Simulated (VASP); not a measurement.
TaSeS: single point with LDA+U

The system is TaSeS.

```xyz
3
Lattice="3.4333 0.0000 0.0000 -1.7167 2.9733 0.0000 0.0000 0.0000 6.4000" Properties=species:S:1:pos:R:3 pbc="T T T"
S     0.0000    1.9822    1.5712
Se    1.7167    0.9911    4.7610
Ta    0.0000    0.0000    0.0678
```

```
Program             : VASP 6.6.1
Task                : single point
Functional          : LDA
Potentials or basis : VASP PAW LDA potentials, release 64 (S, Se, Ta_pv)
Cutoff              : 500 eV
k mesh              : 6 × 6 × 3
Occupations         : gaussian, width 0.05 eV
Spin                : collinear spin
Starting moments    : [0.0, -0.02, 0.65] μB
Hubbard terms       : Ta d U = 8.0 eV, J = 0.9 eV
```

| Property | Result |
| --- | --- |
| Pressure | 0.2 GPa |
| Largest force | 0.142 eV/Å |
| Net moment | 0.50 μB per cell |
| Site moments | S -0.00; Se -0.01; Ta +0.35 μB |
| Valence electrons inside the program's atomic spheres | S 3.74; Se 3.91; Ta 8.54 |

Forces in eV/Å, atoms in the order of the input:
```
S    0.000  0.000  0.033
Se   0.000  0.000  0.109
Ta   0.000  0.000 -0.142
```

Stress tensor (GPa, compression positive):
```
 1.47  0.00  0.00
 0.00  1.47  0.00
 0.00  0.00 -2.23
```

Levels at points of the mesh, in eV from the Fermi level:
Spin up:
```tsv
k point	band 9	band 10	band 11	band 12	band 13	band 14	band 15	band 16
(0.00, 0.00, 0.00)	-1.93	-0.62	-0.62	-0.16	-0.16	-0.09	3.62	3.62
(0.50, 0.00, 0.00)	-3.87	-3.64	-2.14	-1.20	2.29	2.78	3.27	4.33
```
Spin down:
| k point | band 9 | band 10 | band 11 | band 12 | band 13 | band 14 |
| --- | --- | --- | --- | --- | --- | --- |
| (0.00, 0.00, 0.00) | -1.89 | -0.60 | -0.60 | 0.42 | 0.78 | 0.78 |
| (0.50, 0.00, 0.00) | -3.71 | -3.59 | -2.10 | -0.62 | 3.08 | 3.30 |

Eigenvalues of the final occupation matrices:
| site | spin | trace | eigenvalues |
| --- | --- | --- | --- |
| site 3 d | 1 | 1.19 | 0.20 0.21 0.21 0.28 0.28 |
| site 3 d | 2 | 0.84 | 0.11 0.12 0.12 0.24 0.24 |

It took 90 s on 1 thread of Intel(R) Xeon(R) Processor (Emerald Rapids) (shared host), peak memory 0.19 GiB.

Caveat: a moment this small can come from the mesh or the smearing; spin-orbit coupling is left out, which moves the levels of the heavy elements.
